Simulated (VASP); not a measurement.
# InSb3 in VASP: settings compared

InSb3 is run at these levels: PBEsol, LDA; tasks: single point.

Everything below comes from runs of VASP 6.6.1. Logs are shortened: lines on timing, memory, paths and dates and some standing lists are left out, and cuts for length are marked.

## Step 1: The cell of the first run

It takes space group Pm-3m (No. 221, cubic). The conventional cell has a = 4.806 Å, b = 4.806 Å, c = 4.806 Å, α = 90.00°, β = 90.00°, γ = 90.00°. Within 4.5 Å of Sb (site symmetry 4/mmm) lie 8 Sb at 3.40 Å and 4 In at 3.40 Å. Within 4.5 Å of In (site symmetry m-3m) lie 12 Sb at 3.40 Å.

## Step 2: Single point, PBEsol, non-collinear spin, zero start, spin-orbit coupling

INCAR reads:

```
ALGO = Normal
EDIFF = 1E-6
ENCUT = 520
GGA = PS
GGA_COMPAT = F
ISIF = 2
ISMEAR = -1
LASPH = T
LCHARG = T
LNONCOLLINEAR = T
LORBIT = 11
LORBMOM = T
LREAL = F
LSORBIT = T
LVHAR = T
LWAVE = F
MAGMOM = 0 0 0 0 0 0 0 0 0 0 0 0
NBANDS = 42
NELM = 150
PREC = Accurate
SIGMA = 0.05
```

KPOINTS reads:

```
k-points
0
Gamma
  6 6 6
```

POSCAR reads:

```
InSb3
1.0
    4.8063670000      0.0000000000      0.0000000000
    0.0000000000      4.8063670000      0.0000000000
    0.0000000000      0.0000000000      4.8063670000
Sb In
3 1
Direct
    0.5000000000      0.5000000000      0.0000000000
    0.0000000000      0.5000000000      0.5000000000
    0.5000000000      0.0000000000      0.5000000000
    0.0000000000      0.0000000000      0.0000000000
```

Potentials or basis: VASP PAW PBE potentials, release 64 (Sb, In_d).

Run with:

```bash
cat potpaw_PBE.64/Sb/POTCAR potpaw_PBE.64/In_d/POTCAR > POTCAR
mpirun -np 1 vasp_ncl > vasp.out
```

OUTCAR:

```text
EDIFF = 1E-6
   ENCUT = 520
   GGA = PS
   ISIF = 2
   ISMEAR = -1
   LASPH = T
   LNONCOLLINEAR = T
   LORBIT = 11
   LREAL = F
   LSORBIT = T
   NELM = 150
   PREC = Accurate

 ion  position               nearest neighbor table
   1  0.500  0.500  0.000-   2 3.40   3 3.40   4 3.40   2 3.40   3 3.40   3 3.40   4 3.40   3 3.40
                             2 3.40   4 3.40   2 3.40   4 3.40
   2  0.000  0.500  0.500-   1 3.40   3 3.40   4 3.40   1 3.40   4 3.40   3 3.40   4 3.40   4 3.40
                             1 3.40   3 3.40   1 3.40   3 3.40
   3  0.500  0.000  0.500-   1 3.40   2 3.40   4 3.40   1 3.40   4 3.40   1 3.40   2 3.40   1 3.40
                             2 3.40   4 3.40   4 3.40   2 3.40
   4  0.000  0.000  0.000-   1 3.40   2 3.40   3 3.40   2 3.40   3 3.40   1 3.40   2 3.40   2 3.40
                             1 3.40   3 3.40   3 3.40   1 3.40

  LATTYP: Found a simple cubic cell.
 ALAT       =     4.8063670000

  Lattice vectors:

 A1 = (   4.8063670000,   0.0000000000,   0.0000000000)
 A2 = (   0.0000000000,   4.8063670000,   0.0000000000)
 A3 = (   0.0000000000,   0.0000000000,   4.8063670000)

Analysis of symmetry for initial positions (statically):
=====================================================================
 Subroutine PRICEL returns:
 Original cell was already a primitive cell.

 Routine SETGRP: Setting up the symmetry group for a
 simple cubic supercell.

 Subroutine GETGRP returns: Found 48 space group operations
 (whereof 48 operations were pure point group operations)
 out of a pool of 48 trial point group operations.

The static configuration has the point symmetry O_h .

Analysis of symmetry for dynamics (positions and initial velocities):
=====================================================================
 Subroutine PRICEL returns:
 Original cell was already a primitive cell.

 Routine SETGRP: Setting up the symmetry group for a
 simple cubic supercell.

 Subroutine GETGRP returns: Found 48 space group operations
 (whereof 48 operations were pure point group operations)
 out of a pool of 48 trial point group operations.

The dynamic configuration has the point symmetry O_h .

Analysis of structural, dynamic, and magnetic symmetry:
=====================================================================
 Subroutine PRICEL returns:
 Original cell was already a primitive cell.

 Routine SETGRP: Setting up the symmetry group for a
 simple cubic supercell.

[... 1047 lines left out ...]
 -----------------------------------------------------------------------------------
    total drift:                                0.000000     -0.000000      0.000000

  FREE ENERGIE OF THE ION-ELECTRON SYSTEM (eV)
  ---------------------------------------------------
  free  energy   TOTEN  =       -16.2726118490 eV

  energy  without entropy=      -16.2572346658  energy(sigma->0) =      -16.26492326

 orbital moment (x)

 # of ion     p       d       tot
 ----------------------------------------
  1         0.000  -0.000   0.000
  2        -0.000  -0.000  -0.000
  3        -0.000   0.000  -0.000
  4         0.000   0.000   0.000
 ----------------------------------------
            0.000   0.000   0.000

 orbital moment (y)

 # of ion     p       d       tot
 ----------------------------------------
  1        -0.000   0.000  -0.000
  2        -0.000  -0.000  -0.000
  3        -0.000   0.000  -0.000
  4        -0.000  -0.000  -0.000
 ----------------------------------------
           -0.000  -0.000  -0.000

 orbital moment (z)

 # of ion     p       d       tot
 ----------------------------------------
  1         0.000   0.000   0.000
  2         0.000  -0.000  -0.000
  3         0.000   0.000   0.000
  4         0.000   0.000   0.000
 ----------------------------------------
            0.000  -0.000   0.000

 Spin-Orbit-Coupling matrix elements

 Ion:    1  E_soc:     -0.1484108
 l=   1
     0.0000000    -0.0237536    -0.0261845
    -0.0237536     0.0000000    -0.0237536
    -0.0261845    -0.0237536     0.0000000
 l=   2
     0.0000000    -0.0000436     0.0000000    -0.0000436    -0.0000931
    -0.0000436     0.0000000    -0.0000960    -0.0000651    -0.0000381
     0.0000000    -0.0000960     0.0000000    -0.0000960     0.0000000
    -0.0000436    -0.0000651    -0.0000960     0.0000000    -0.0000381
    -0.0000931    -0.0000381     0.0000000    -0.0000381     0.0000000
 l=   3
     0.0000000     0.0000000     0.0000000     0.0000000     0.0000000     0.0000000     0.0000000
     0.0000000     0.0000000     0.0000000     0.0000000     0.0000000     0.0000000     0.0000000
     0.0000000     0.0000000     0.0000000     0.0000000     0.0000000     0.0000000     0.0000000
     0.0000000     0.0000000     0.0000000     0.0000000     0.0000000     0.0000000     0.0000000
[... 49 lines left out ...]
 l=   2
     0.0000000    -0.0013136     0.0000000    -0.0013136    -0.0051403
    -0.0013136     0.0000000    -0.0038553    -0.0013136    -0.0012851
     0.0000000    -0.0038553     0.0000000    -0.0038553     0.0000000
    -0.0013136    -0.0013136    -0.0038553     0.0000000    -0.0012851
    -0.0051403    -0.0012851     0.0000000    -0.0012851     0.0000000
 l=   3
     0.0000000     0.0000000     0.0000000     0.0000000     0.0000000     0.0000000     0.0000000
     0.0000000     0.0000000     0.0000000     0.0000000     0.0000000     0.0000000     0.0000000
     0.0000000     0.0000000     0.0000000     0.0000000     0.0000000     0.0000000     0.0000000
     0.0000000     0.0000000     0.0000000     0.0000000     0.0000000     0.0000000     0.0000000
     0.0000000     0.0000000     0.0000000     0.0000000     0.0000000     0.0000000     0.0000000
     0.0000000     0.0000000     0.0000000     0.0000000     0.0000000     0.0000000     0.0000000
     0.0000000     0.0000000     0.0000000     0.0000000     0.0000000     0.0000000     0.0000000

 total charge

# of ion       s       p       d       tot
------------------------------------------
    1        1.252   1.046   0.032   2.330
    2        1.252   1.046   0.032   2.330
    3        1.252   1.046   0.032   2.330
    4        1.039   0.399   9.863  11.300
--------------------------------------------------
tot          4.795   3.537   9.959  18.291

 magnetization (x)

# of ion       s       p       d       tot
------------------------------------------
    1        0.000   0.000   0.000   0.000
    2       -0.000   0.000   0.000  -0.000
    3       -0.000  -0.000   0.000  -0.000
    4       -0.000  -0.000   0.000  -0.000
--------------------------------------------------
tot         -0.000  -0.000   0.000  -0.000

 magnetization (y)

# of ion       s       p       d       tot
------------------------------------------
    1       -0.000   0.000   0.000   0.000
    2        0.000   0.000  -0.000   0.000
    3       -0.000   0.000   0.000  -0.000
    4       -0.000   0.000   0.000   0.000
--------------------------------------------------
tot         -0.000   0.000   0.000   0.000

 magnetization (z)

# of ion       s       p       d       tot
------------------------------------------
    1       -0.000  -0.000  -0.000  -0.000
    2        0.000  -0.000  -0.000  -0.000
    3        0.000  -0.000   0.000   0.000
    4        0.000   0.000   0.000   0.000
--------------------------------------------------
tot         -0.000  -0.000   0.000  -0.000
```

OSZICAR:

```text
N       E                     dE             d eps       ncg     rms          rms(c)
DAV:   1     0.218755694699E+03    0.21876E+03   -0.10548E+04  1680   0.124E+03
DAV:   2     0.837865699068E+01   -0.21038E+03   -0.20213E+03  1840   0.313E+02
DAV:   3    -0.150514143681E+02   -0.23430E+02   -0.22348E+02  2128   0.116E+02
DAV:   4    -0.162588853996E+02   -0.12075E+01   -0.11921E+01  1924   0.259E+01
DAV:   5    -0.163187023651E+02   -0.59817E-01   -0.59794E-01  2666   0.624E+00    0.376E+00
DAV:   6    -0.162836341204E+02    0.35068E-01   -0.60604E-02  2092   0.339E+00    0.216E+00
DAV:   7    -0.162746616654E+02    0.89725E-02   -0.14310E-02  2314   0.115E+00    0.119E+00
DAV:   8    -0.162728088310E+02    0.18528E-02   -0.25148E-03  2400   0.411E-01    0.159E-01
DAV:   9    -0.162726182470E+02    0.19058E-03   -0.71391E-04  2068   0.368E-01    0.523E-02
DAV:  10    -0.162726131194E+02    0.51276E-05   -0.37956E-05  1972   0.470E-02    0.157E-02
DAV:  11    -0.162726119698E+02    0.11496E-05   -0.41061E-06  2142   0.141E-02    0.634E-03
DAV:  12    -0.162726118490E+02    0.12085E-06   -0.23945E-07  1032   0.446E-03
   1 F= -.16272612E+02 E0= -.16264923E+02  d E =-.153772E-01  mag=    -0.0000    -0.0000    -0.0000
```

Run time: 4.9 min. Hardware: 1 thread of Intel Xeon 8259CL, shared host; peak memory 0.46 GiB.

Results:

| Quantity | Value |
| --- | --- |
| Free energy | -16.2726 eV |
| Pressure | -2.5 GPa |
| Net moment | 0.00 μB per cell |
| Valence electrons inside the program's atomic spheres | Sb 2.33; In 11.30 |

Moments on the atoms (μB; x, y, z):
```
Sb  0.00 0.00 0.00
Sb  0.00 0.00 0.00
Sb  0.00 0.00 0.00
In  0.00 0.00 0.00
```

Caveat: the PAW data sets were made with another functional, which shifts forces and pressure a little.

## Step 3: Single point, LDA

INCAR reads:

```
SYSTEM = InSb3
ALGO = Normal ; EDIFF = 1E-6
ENCUT = 500 ; GGA_COMPAT = .FALSE.
ISIF = 2 ; ISMEAR = 0
LASPH = .TRUE. ; LCHARG = .TRUE.
LELF = .TRUE. ; LREAL = .FALSE.
LVHAR = .TRUE. ; LWAVE = .FALSE.
NBANDS = 22 ; NELM = 120
PREC = Accurate ; SIGMA = 0.05
```

KPOINTS reads:

```
k-points
0
G
  4 4 4
  0 0 0
```

POSCAR reads:

```
InSb3
1.0
    4.8063670000      0.0000000000      0.0000000000
    0.0000000000      4.8063670000      0.0000000000
    0.0000000000      0.0000000000      4.8063670000
Sb In
3 1
Direct
    0.5105020000      0.4886910000     -0.0062530000
    0.0002960000      0.5084560000      0.5041920000
    0.5009570000     -0.0012920000      0.5004910000
   -0.0042560000     -0.0027610000      0.0041050000
```

Potentials or basis: VASP PAW LDA potentials, release 64 (Sb, In_d).

Run with:

```bash
cat potpaw_LDA.64/Sb/POTCAR potpaw_LDA.64/In_d/POTCAR > POTCAR
mpirun -np 1 vasp_std > vasp.out
```

Run time: 37 s. Hardware: 1 thread of Intel Xeon 8481C, shared host; peak memory 0.22 GiB.

Results (log left out):

* Free energy: -16.8945 eV
* Pressure: -3.5 GPa
* Largest force: 0.060 eV/Å
* Band gap on the k mesh: zero (bands 14 and 15 overlap by 4.47 eV)

Forces in eV/Å, atoms in the order of the input:
```
Sb  -0.035 -0.022 -0.022
Sb   0.036  0.013 -0.003
Sb  -0.051  0.006 -0.008
In   0.050  0.002  0.034
```

Levels at points of the mesh, in eV from the Fermi level:
| k point | band 10 | band 11 | band 12 | band 13 | band 14 | band 15 | band 16 | band 17 | band 18 | band 19 |
| --- | --- | --- | --- | --- | --- | --- | --- | --- | --- | --- |
| (0.00, 0.00, 0.00) | -4.03 | -4.02 | -3.47 | 0.66 | 0.68 | 0.68 | 1.89 | 1.90 | 1.91 | 4.97 |
| (0.50, 0.00, 0.00) | -2.66 | -2.66 | -1.87 | -1.84 | -0.80 | -0.61 | 2.15 | 2.31 | 2.37 | 2.64 |
| (0.00, 0.50, 0.00) | -2.65 | -2.64 | -1.86 | -1.85 | -0.83 | -0.62 | 2.16 | 2.32 | 2.38 | 2.64 |
| (0.00, 0.00, 0.50) | -2.66 | -2.65 | -1.87 | -1.84 | -0.81 | -0.60 | 2.15 | 2.31 | 2.37 | 2.65 |
| (0.50, 0.50, 0.00) | -2.27 | -1.42 | -1.40 | -1.18 | -0.85 | -0.76 | -0.30 | 1.26 | 3.43 | 3.67 |
| (0.00, 0.50, 0.50) | -2.27 | -1.42 | -1.40 | -1.18 | -0.84 | -0.76 | -0.30 | 1.25 | 3.43 | 3.67 |
| (0.50, 0.00, 0.50) | -2.26 | -1.42 | -1.42 | -1.14 | -0.83 | -0.82 | -0.29 | 1.24 | 3.44 | 3.69 |
| (0.50, 0.50, 0.50) | -4.81 | -4.71 | -4.70 | -4.57 | 3.66 | 3.66 | 3.77 | 3.77 | 3.77 | 6.48 |

Caveat: the cell stands under tension; spin-orbit coupling is left out, which moves the levels of the heavy elements.

## Step 4: Single point, LDA

INCAR reads:

```
PREC     = Accurate       # precision mode
ENCUT    = 500            # plane-wave cutoff, eV
EDIFF    = 1E-6           # SCF threshold, eV
ISMEAR   = 0              # smearing method
SIGMA    = 0.05           # smearing width, eV
LREAL    = F              # projectors in reciprocal space
LASPH    = T              # aspherical terms in the spheres
NELM     = 120            # most SCF steps
ALGO     = Normal         # electronic algorithm
ISIF     = 2              # what is computed and relaxed
LWAVE    = F              # write WAVECAR
LCHARG   = F              # write CHGCAR
GGA      = CA             # functional
NBANDS   = 22             # bands
GGA_COMPAT= F
```

KPOINTS reads:

```
regular mesh
0
Gamma
  4 4 4
```

POSCAR is that of step 3.

Run with:

```bash
cat potpaw_LDA.64/Sb/POTCAR potpaw_LDA.64/In_d/POTCAR > POTCAR
mpirun -np 1 vasp_std > vasp.out
```

Run time: 37 s. Hardware: 1 thread of Intel Xeon 8481C, shared host; peak memory 0.22 GiB.

The run converged. Its results:

```yaml
Free_energy: -16.8945 eV
Pressure: -3.5 GPa
Largest_force: 0.060 eV/Å
Band_gap_on_the_k_mesh: zero (bands 14 and 15 overlap by 4.47 eV)
```

Forces on the atoms (eV/Å):
```
Sb  -0.035 -0.022 -0.022
Sb   0.036  0.013 -0.003
Sb  -0.051  0.006 -0.008
In   0.050  0.002  0.034
```

Levels at points of the mesh, in eV from the Fermi level:
```tsv
k point	band 12	band 13	band 14	band 15	band 16	band 17
(0.00, 0.00, 0.00)	-3.47	0.66	0.68	0.68	1.89	1.90
(0.50, 0.00, 0.00)	-1.87	-1.84	-0.80	-0.61	2.15	2.31
(0.00, 0.50, 0.00)	-1.86	-1.85	-0.83	-0.62	2.16	2.32
(0.00, 0.00, 0.50)	-1.87	-1.84	-0.81	-0.60	2.15	2.31
(0.50, 0.50, 0.00)	-1.40	-1.18	-0.85	-0.76	-0.30	1.26
(0.00, 0.50, 0.50)	-1.40	-1.18	-0.84	-0.76	-0.30	1.25
(0.50, 0.00, 0.50)	-1.42	-1.14	-0.83	-0.82	-0.29	1.24
(0.50, 0.50, 0.50)	-4.70	-4.57	3.66	3.66	3.77	3.77
```

Caveat: the cell stands under tension; spin-orbit coupling is left out, which moves the levels of the heavy elements.
